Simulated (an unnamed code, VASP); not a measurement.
**AgBiSeS: VASP beside the unnamed code**

```
CELL_PARAMETERS angstrom
4.03095 0.00000 0.00000
0.00000 4.03095 0.00000
0.00000 0.00000 5.93220
ATOMIC_POSITIONS crystal
Ag 0.97446 0.03262 0.98947
Bi 0.49927 0.49090 0.49581
Se 0.49853 0.49518 0.99455
S 0.98361 0.99434 0.49851
```

Alike in both runs: task single point; functional LDA; k mesh 4 × 4 × 2; occupations fermi-dirac, width 0.1 eV; no spin polarisation.

|  | VASP | unnamed code |
| --- | --- | --- |
| version | VASP 6.6.1 | unnamed code |
| potentials or method | VASP PAW LDA potentials, release 64 (Ag, Bi_d, Se, S), cutoff 500 eV | plane waves, PAW |
| valence electrons in the cell | 38 | 56 |

The unnamed code gave:

- pressure (GPa): -4.9
- traceless stress, the component that is largest in VASP (GPa): 3.87
- rms of the force components (eV/Å): 0.106

Which values does VASP return?

Pressure (GPa): -4.8; traceless stress, the component that is largest in VASP (GPa): 3.84; rms of the force components (eV/Å): 0.110.

LDA's correlation is that of Perdew and Zunger in VASP and of Perdew and Wang (1992) in the unnamed code. Atom by atom the forces differ by 0.004 eV/Å (rms over components). VASP's potentials hold 38 valence electrons a cell and the unnamed code's 56, so a difference there can come from the potentials and not from the codes. The unnamed code's warnings: stress scf threshold loose.

The k mesh is coarse, so the values compare programs but aren't converged. Neither program's run includes spin-orbit coupling.
